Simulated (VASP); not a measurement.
Runs of VASP 6.6.1 on FeO. The structure is that of space group Fm-3m (No. 225), or close to it. The cells are those of the table. 

| cell | gap on the mesh (eV) | pressure (GPa) | moment (μB) |
| --- | --- | --- | --- |
| a = 3.028 Å, angles 60.0°, 2 atoms | none | (a) | 4.00 |
| a = 3.108 Å, angles 60.0°, 2 atoms | none | -10.2 | 4.00 |
| a = 3.048 Å, angles 60.0°, 2 atoms | none | -0.9 | 4.00 |
| a = 3.068 Å, angles 60.0°, 2 atoms | none | -4.4 | 4.00 |

Alike in all rows: task single point; level PBE; potentials or basis VASP PAW PBE potentials, release 64 (Fe_sv, O_h); spin collinear, ferromagnetic start; k mesh 11 × 11 × 11; cutoff (eV) 1340; smearing fermi-dirac 0.05 eV.

Estimate the missing entries.

(a) 2.9.

Caveats: a cell with one magnetic atom can't hold antiferromagnetic order, which such compounds often take; semilocal functionals often make such compounds metallic where correlation or magnetic order opens a gap, which also shifts bond lengths; the cell stands under tension (at least some runs).

A gap of «none» marks levels without a gap at the run's occupations.

Cost: 4 timed runs behind this (PBE single point; inputs of 2 atoms) needed 83 s to 2.5 min of wall time each, on one MPI rank of various AMD EPYC and Intel Xeon processors. Launch command: `mpirun -np 1 vasp_std > vasp.out`. The hosts were shared with other jobs.
